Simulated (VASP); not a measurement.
Be24Cl, 25 atoms in the cell. The cell holds a slab with vacuum, 25 atoms: a = 4.452 Å, b = 7.033 Å, c = 19.800 Å, α = 90.00°, β = 90.00°, γ = 90.00°. 

| Quantity | Value |
| --- | --- |
| Program | VASP 6.6.1 |
| Task | single point |
| Functional | LDA |
| Potentials or basis | VASP PAW LDA potentials, release 64 (Be, Cl) |
| Cutoff | 520 eV |
| k mesh | 6 × 4 × 1 |
| Occupations | gaussian, width 0.1 eV |
| Spin | no spin polarisation |
| Dipole correction | yes |
| Further INCAR settings | LREAL = Auto; ALGO = Normal; EDIFF = 1e-07; NBANDS = 46 |

Potentials or basis: VASP PAW LDA potentials, release 64 (Be, Cl).

Command:

```sh
$ cat potpaw_LDA.64/Be/POTCAR potpaw_LDA.64/Cl/POTCAR > POTCAR
$ mpirun -np 1 vasp_std > vasp.out
```

Hardware: 1 thread of Intel(R) Xeon(R) Platinum 8488C (Sapphire Rapids), on a shared host.

Q: Estimate the wall time of this run.

A: Run time: 17 min on 1 thread of Intel(R) Xeon(R) Platinum 8488C (Sapphire Rapids) (shared host), peak memory 0.58 GiB. Counts: scf iterations 30, k points 12.
